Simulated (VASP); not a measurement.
Here is a VASP 6.6.1 calculation.

INCAR

```
PREC = Accurate
ENCUT = 520
EDIFF = 1E-7
ISMEAR = 0
SIGMA = 0.1
LREAL = F
LASPH = T
NELM = 100
ALGO = Normal
ISIF = 2
LWAVE = F
LCHARG = T
GGA = PE
LELF = T
LVHAR = T
NBANDS = 20
```

The input KPOINTS:

```
regular mesh
0
Gamma
  12 12 8
```

Contents of POSCAR:

```
PbSe2
1.0
    4.1309078227      0.0000000000      0.0000000000
    0.0000000000      4.1309078227      0.0000000000
    0.0000000000      0.0000000000      5.6815821746
Pb Se
1 2
Direct
    0.0000000000      0.0000000000      0.0000000000
    0.0000000000      0.0000000000      0.5000000000
    0.5000000000      0.5000000000      0.0000000000
```

Potentials or basis: VASP PAW PBE potentials, release 64 (Pb_d, Se).

The run is started by

```sh
$ cat potpaw_PBE.64/Pb_d/POTCAR potpaw_PBE.64/Se/POTCAR > POTCAR
$ mpirun -np 1 vasp_std > vasp.out
```

Task: Estimate the band gap on the k mesh.

Result: Zero (band 13 reaches 2.40 eV, above the bottom of band 14 at 1.46 eV).

Task: Estimate the pressure.

Result: 0.0 GPa.

Caveat: spin-orbit coupling is left out, which moves the levels of the heavy elements.

Cost: the PBE single point behind this (3 atoms in its input) took 77 s (wall time) on one MPI rank of Intel Xeon 6975P-C (Granite Rapids). The host was shared with other jobs.
